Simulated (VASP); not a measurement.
# Cr (I4/mmm) in VASP: further runs, part 2 of 2

VASP 6.6.1. The steps go on from the part before.

## Step 3: Single point, PBE (biaxial strain in the a-b plane: -6.0 %, then relaxed in part)

File INCAR:

```
  PREC = Accurate
  ENCUT = 520
  EDIFF = 1E-6
  ISMEAR = 0
  SIGMA = 0.1
  LREAL = False
  LASPH = True
  NELM = 100
  ALGO = Fast
  ISIF = 2
  LWAVE = False
  LCHARG = True
  GGA = PE
  LELF = True
  LVHAR = True
  NBANDS = 19
```

File KPOINTS:

```
regular mesh
0
Gamma
  18 18 18
```

File POSCAR:

```
Cr
1.0
    2.6769602153      0.0000000000      0.0000000000
    0.0000000000      2.6769602153      0.0000000000
    0.0000000000      0.0000000000      2.9832559076
Cr
2
Direct
    0.0000000000      0.0000000000      0.0000000000
    0.5000000000      0.5000000000      0.5000000000
```

Potentials or basis: VASP PAW PBE potentials, release 64 (Cr_pv).

Command:

```console
$ cat potpaw_PBE.64/Cr_pv/POTCAR > POTCAR
$ mpirun -np 1 vasp_std > vasp.out
```

OUTCAR:

```text
PREC = Accurate
   ENCUT = 520
   EDIFF = 1E-6
   ISMEAR = 0
   LREAL = False
   LASPH = True
   NELM = 100
   ISIF = 2
   GGA = PE

 ion  position               nearest neighbor table
   1  0.000  0.000  0.000-   2 2.41   2 2.41   2 2.41   2 2.41   2 2.41   2 2.41   2 2.41   2 2.41

   2  0.500  0.500  0.500-   1 2.41   1 2.41   1 2.41   1 2.41   1 2.41   1 2.41   1 2.41   1 2.41

  LATTYP: Found a simple tetragonal cell.
 ALAT       =     2.6769602153
 C/A-ratio  =     1.1144192172

  Lattice vectors:

 A1 = (   2.6769602153,   0.0000000000,   0.0000000000)
 A2 = (   0.0000000000,   2.6769602153,   0.0000000000)
 A3 = (   0.0000000000,   0.0000000000,   2.9832559076)

Analysis of symmetry for initial positions (statically):
=====================================================================
 Subroutine PRICEL returns following result:

  LATTYP: Found a body centered tetragonal cell.
 ALAT       =     2.6769602153
 C/A-ratio  =     1.1144192172

  Lattice vectors:

[... 181 lines left out ...]
  ---------------------------------------------------
  free energy    TOTEN  =       -18.72134869 eV

  energy without entropy =      -18.71350440  energy(sigma->0) =      -18.71742655

 E-fermi :  12.1387     XC(G=0): -14.1276

 val. band max:       12.1377670675   @ k =   0.1111   0.0556   0.1667
 cond. band min:      12.1404404040   @ k =   0.3333   0.0000   0.1667
 fundamental gap:      0.0026733365
 Fermi energy:        12.1387016802

 k-point     1 :       0.0000    0.0000    0.0000
  band No.  band energies     occupation
      1     -31.4294      2.00000
      2     -31.1579      2.00000
      3     -31.1579      2.00000
      4     -30.4858      2.00000
      5     -30.4651      2.00000
      6     -30.4651      2.00000
[... 505 lines left out ...]
      6     -30.5823      2.00000
[... 11 lines left out ...]
     18      18.5393      0.00000
     19      19.3044      0.00000

 [... further k-points ...]

------------------------ aborting loop because EDIFF is reached ----------------------------------------

  FORCE on cell =-STRESS in cart. coord.  units (eV):
  Direction    XX          YY          ZZ          XY          YZ          ZX
  --------------------------------------------------------------------------------------
  -------------------------------------------------------------------------------------
  Total        5.0666117      5.0666117     -0.0463945      0.0000000      0.0000000      0.0000000
  in kB      379.7115980    379.7115980     -3.4769828      0.0000000      0.0000000      0.0000000
  external PRESSURE =     251.9820710 kB  Pullay stress =       0.0000000 kB

 VOLUME and BASIS-vectors are now :
 -----------------------------------------------------------------------------
  energy-cutoff  :      520.00
  volume of cell :       21.38
      direct lattice vectors                 reciprocal lattice vectors
     2.676960215  0.000000000  0.000000000     0.373558036  0.000000000  0.000000000
     0.000000000  2.676960215  0.000000000     0.000000000  0.373558036  0.000000000
     0.000000000  0.000000000  2.983255908     0.000000000  0.000000000  0.335204230

 POSITION                                       TOTAL-FORCE (eV/Angst)
 -----------------------------------------------------------------------------------
      0.00000      0.00000      0.00000        -0.000000     -0.000000      0.000000
      1.33848      1.33848      1.49163         0.000000      0.000000     -0.000000
 -----------------------------------------------------------------------------------
    total drift:                               -0.000000      0.000000      0.000000

  FREE ENERGIE OF THE ION-ELECTRON SYSTEM (eV)
  ---------------------------------------------------
  free  energy   TOTEN  =       -18.7213486917 eV

  energy  without entropy=      -18.7135044049  energy(sigma->0) =      -18.71742655
```

OSZICAR:

```text
N       E                     dE             d eps       ncg     rms          rms(c)
DAV:   1     0.239390345103E+03    0.23939E+03   -0.13801E+04 20908   0.158E+03
DAV:   2    -0.135491867774E+02   -0.25294E+03   -0.24713E+03 21249   0.442E+02
DAV:   3    -0.216310591800E+02   -0.80819E+01   -0.79823E+01 22268   0.942E+01
DAV:   4    -0.217507333698E+02   -0.11967E+00   -0.11943E+00 28315   0.105E+01
DAV:   5    -0.217526514636E+02   -0.19181E-02   -0.19152E-02 22637   0.125E+00    0.199E+01
RMM:   6    -0.187331645576E+02    0.30195E+01   -0.12035E+01 21204   0.356E+01    0.242E+00
RMM:   7    -0.187369777478E+02   -0.38132E-02   -0.57657E-01 22016   0.558E+00    0.129E+00
RMM:   8    -0.187217642269E+02    0.15214E-01   -0.21934E-02 23071   0.163E+00    0.395E-01
RMM:   9    -0.187212037556E+02    0.56047E-03   -0.61545E-03 25930   0.688E-01    0.981E-02
RMM:  10    -0.187213227062E+02   -0.11895E-03   -0.15718E-03 29090   0.351E-01    0.802E-02
RMM:  11    -0.187214021236E+02   -0.79417E-04   -0.78666E-04 24211   0.307E-01    0.800E-02
RMM:  12    -0.187213268081E+02    0.75315E-04   -0.37308E-04 23941   0.220E-01    0.129E-02
RMM:  13    -0.187213465827E+02   -0.19775E-04   -0.18467E-04 30099   0.858E-02    0.177E-02
RMM:  14    -0.187213479959E+02   -0.14132E-05   -0.18126E-05 26571   0.351E-02    0.151E-02
RMM:  15    -0.187213486917E+02   -0.69577E-06   -0.57219E-06 21498   0.149E-02
   1 F= -.18721349E+02 E0= -.18717427E+02  d E =-.784429E-02
```

stdout:

```text
POSCAR found type information on POSCAR Cr
 POSCAR found :  1 types and       2 ions
 scaLAPACK will be used
 LDA part: xc-table for (Slater+PW92), standard interpolation
 POSCAR, INCAR and KPOINTS ok, starting setup
 FFT: planning ... GRIDC
 FFT: planning ... GRID_SOFT
 FFT: planning ... GRID
 WAVECAR not read
 entering main loop
WARNING in EDDRMM: call to ZHEGV failed, returncode =   8  4     19
```

Run time: 1.9 min. Hardware: 1 thread of Intel Xeon Platinum 8488C (Sapphire Rapids), shared host; peak memory 0.28 GiB.

Results:

```yaml
Free_energy: -18.7213 eV
Pressure: 25.2 GPa
Band_gap_on_the_k_mesh: zero (band 12 reaches 14.04 eV, above the bottom of band 13 at 11.52 eV)
```

Stress tensor (GPa, compression positive):
```
37.97  0.00  0.00
 0.00 37.97  0.00
 0.00  0.00 -0.35
```

Caveat: the cell differs from its parent crystal (biaxial strain in the a-b plane: -6.0 %, then relaxed in part); the run has no spin polarisation.

## Step 4: Single point, PBE (uniaxial strain along a: +6.0 %)

File INCAR:

```
PREC     = Accurate       # precision mode
ENCUT    = 520            # plane-wave cutoff, eV
EDIFF    = 1E-6           # SCF threshold, eV
ISMEAR   = 0              # smearing method
SIGMA    = 0.1            # smearing width, eV
LREAL    = F              # projectors in reciprocal space
LASPH    = T              # aspherical terms in the spheres
NELM     = 100            # most SCF steps
ALGO     = Fast           # electronic algorithm
ISIF     = 2              # what is computed and relaxed
LWAVE    = F              # write WAVECAR
LCHARG   = F              # write CHGCAR
GGA      = PE             # functional
NBANDS   = 19             # bands
```

File KPOINTS:

```
Automatic mesh
0
Gamma
  18 18 18
```

File POSCAR:

```
Cr
1.0
    3.0186998173      0.0000000000      0.0000000000
    0.0000000000      2.8051125660      0.0000000000
    0.0000000000      0.0000000000      2.8051125660
Cr
2
Direct
    0.0000000000      0.0000000000      0.0000000000
    0.5000000000      0.5000000000      0.5000000000
```

Command:

```console
$ cat potpaw_PBE.64/Cr_pv/POTCAR > POTCAR
$ mpirun -np 1 vasp_std > vasp.out
```

Run time: 90 s. Hardware: 1 thread of Intel Xeon 6975P-C (Granite Rapids), shared host; peak memory 0.3 GiB.

It converged, with:

| Property | Result |
| --- | --- |
| Free energy | -18.9365 eV |
| Pressure | -6.5 GPa |
| Band gap on the k mesh | zero (band 12 reaches 12.06 eV, above the bottom of band 13 at 10.15 eV) |

Stress tensor (GPa, compression positive):
```
-21.00   0.00   0.00
  0.00   0.77   0.00
  0.00   0.00   0.77
```

Levels at points of the mesh, in eV from the Fermi level:
| k point | band 9 | band 10 | band 11 | band 12 | band 13 | band 14 | band 15 | band 16 |
| --- | --- | --- | --- | --- | --- | --- | --- | --- |
| (0.00, 0.00, 0.00) | -4.03 | -1.03 | -1.03 | -0.48 | 0.77 | 1.34 | 2.26 | 2.39 |
| (0.50, 0.00, 0.00) | -1.86 | -1.86 | -0.18 | -0.18 | -0.18 | -0.18 | 0.81 | 0.81 |
| (0.00, 0.50, 0.00) | -1.66 | -1.66 | -0.74 | -0.74 | -0.27 | -0.27 | 0.60 | 0.60 |
| (0.50, 0.50, 0.00) | -2.11 | -2.11 | 0.71 | 0.71 | 0.85 | 0.85 | 1.50 | 1.50 |
| (0.00, 0.50, 0.50) | -2.79 | -2.79 | 1.48 | 1.48 | 1.50 | 1.50 | 1.63 | 1.63 |
| (0.50, 0.50, 0.50) | -2.17 | -2.17 | -2.17 | -2.17 | 1.30 | 1.30 | 1.66 | 1.66 |

Caveat: the cell differs from its parent crystal (uniaxial strain along a: +6.0 %); the run has no spin polarisation. Spin polarisation is off, so any magnetic state and its effect on volume and gap are missing.

## Step 5: Single point, PBE (uniaxial strain along a: +6.0 %, then relaxed in part)

File INCAR:

```
SYSTEM = Cr
PREC = Accurate
ENCUT = 520
EDIFF = 1E-6
ISMEAR = 0
SIGMA = 0.1
LREAL = .FALSE.
LASPH = .TRUE.
NELM = 100
ALGO = Fast
ISIF = 2
LWAVE = .FALSE.
LCHARG = .TRUE.
GGA = PE
LELF = .TRUE.
LVHAR = .TRUE.
NBANDS = 19
```

File KPOINTS:

```
regular mesh
0
G
  18 18 18
  0 0 0
```

File POSCAR:

```
Cr
1.0
    3.0186998173      0.0000000000      0.0000000000
    0.0000000000      2.8115628470      0.0000000000
    0.0000000000      0.0000000000      2.8115628470
Cr
2
Direct
    0.0000000000      0.0000000000      0.0000000000
    0.5000000000      0.5000000000      0.5000000000
```

Command:

```console
$ cat potpaw_PBE.64/Cr_pv/POTCAR > POTCAR
$ mpirun -np 1 vasp_std > vasp.out
```

Run time: 76 s. Hardware: 1 thread of Intel Xeon 6975P-C (Granite Rapids), shared host; peak memory 0.3 GiB.

Results (log left out):

| Item | Value |
| --- | --- |
| Free energy | -18.9367 eV |
| Pressure | -7.5 GPa |
| Band gap on the k mesh | zero (band 12 reaches 11.98 eV, above the bottom of band 13 at 10.09 eV) |

Stress tensor (GPa, compression positive):
```
-21.44   0.00   0.00
  0.00  -0.49   0.00
  0.00   0.00  -0.49
```

Levels at points of the mesh, in eV from the Fermi level:
| k point | band 10 | band 11 | band 12 | band 13 | band 14 | band 15 |
| --- | --- | --- | --- | --- | --- | --- |
| (0.00, 0.00, 0.00) | -1.02 | -1.02 | -0.49 | 0.78 | 1.33 | 2.25 |
| (0.50, 0.00, 0.00) | -1.84 | -0.19 | -0.19 | -0.19 | -0.19 | 0.80 |
| (0.00, 0.50, 0.00) | -1.65 | -0.72 | -0.72 | -0.27 | -0.27 | 0.60 |
| (0.50, 0.50, 0.00) | -2.11 | 0.72 | 0.72 | 0.85 | 0.85 | 1.49 |
| (0.00, 0.50, 0.50) | -2.76 | 1.46 | 1.46 | 1.47 | 1.47 | 1.61 |
| (0.50, 0.50, 0.50) | -2.16 | -2.16 | -2.16 | 1.30 | 1.30 | 1.65 |

Caveat: the cell differs from its parent crystal (uniaxial strain along a: +6.0 %, then relaxed in part); the run has no spin polarisation. Spin polarisation is off, so any magnetic state and its effect on volume and gap are missing.

## Step 6: Summary

| cell | further INCAR settings | gap on the mesh (eV) | pressure (GPa) |
| --- | --- | --- | --- |
| a = 2.677, b = 2.677, c = 2.950 Å, 2 atoms | ALGO = Fast; EDIFF = 1e-07; NBANDS = 19 | none | 28.8 |
| a = 2.677, b = 2.677, c = 2.983 Å, 2 atoms | ALGO = Fast; EDIFF = 1e-06; NBANDS = 19 | none | 25.2 |
| a = 3.019, b = 2.805, c = 2.805 Å, 2 atoms | ALGO = Fast; EDIFF = 1e-06; NBANDS = 19 | none | -6.5 |
| a = 3.019, b = 2.812, c = 2.812 Å, 2 atoms | ALGO = Fast; EDIFF = 1e-06; NBANDS = 19 | none | -7.5 |

Alike in all rows: task single point; level PBE; potentials or basis VASP PAW PBE potentials, release 64 (Cr_pv); no spin polarisation; k mesh 18 × 18 × 18; cutoff (eV) 520; smearing gaussian 0.1 eV.

Caveats: the run has no spin polarisation.

Absolute energies hang on the potentials; compare differences alone.
